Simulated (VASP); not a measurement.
Input of a VASP 6.6.1 run:

The input POSCAR:

```
NaHF2
1.0
    1.5901674253      0.9180835910      4.5786053733
   -1.5901674253      0.9180835910      4.5786053733
    0.0000000000     -1.8361671821      4.5786053733
Na H F
1 1 2
Direct
    0.0000000000      0.0000000000      0.0000000000
    0.5000000000      0.5000000000      0.5000000000
    0.4183298890      0.4183298890      0.4183298890
    0.5816701110      0.5816701110      0.5816701110
```

File INCAR.step1:

```
SYSTEM = NaHF2
PREC = Accurate
ENCUT = 520
ISMEAR = 0
SIGMA = 0.01
LREAL = .FALSE.
LASPH = .TRUE.
NELM = 80
NBANDS = 19
GGA = PE
ALGO = Normal
EDIFF = 1E-4
LWAVE = .TRUE.
LCHARG = .FALSE.
```

File INCAR.step2:

```
SYSTEM = NaHF2
PREC = Accurate
ENCUT = 520
EDIFF = 1E-7
ISMEAR = 0
SIGMA = 0.01
LREAL = .FALSE.
LASPH = .TRUE.
NELM = 80
ALGO = Normal
ISIF = 2
LWAVE = .FALSE.
LCHARG = .TRUE.
METAGGA = R2SCAN
LMIXTAU = .TRUE.
LELF = .TRUE.
LVHAR = .TRUE.
NBANDS = 19
ISTART = 1
```

File KPOINTS:

```
Automatic mesh
0
G
  8 8 8
  0 0 0
```

Potentials or basis: VASP PAW PBE potentials, release 64 (Na_pv, H, F).

Command:

```console
$ cat potpaw_PBE.64/Na_pv/POTCAR potpaw_PBE.64/H/POTCAR potpaw_PBE.64/F/POTCAR > POTCAR
$ cp INCAR.step1 INCAR
$ mpirun -np 1 vasp_std > vasp.out
$ cp INCAR.step2 INCAR
$ mpirun -np 1 vasp_std > vasp.out
```

(1) What does it give for the band gap on the k mesh?

(2) Estimate the largest force.

(3) Predict the pressure.

## Answers

(1) 8.38 eV (least direct gap 8.60 eV).

(2) 0.105 eV/Å.

(3) 6.7 GPa.

Caveat: the cell stands under pressure; the PAW data sets were made with another functional, which shifts forces and pressure a little.

Cost: the r2SCAN single point behind this (4 atoms in its input) took 5.8 min on one MPI rank of Intel Xeon 8481C. The host was shared with other jobs.
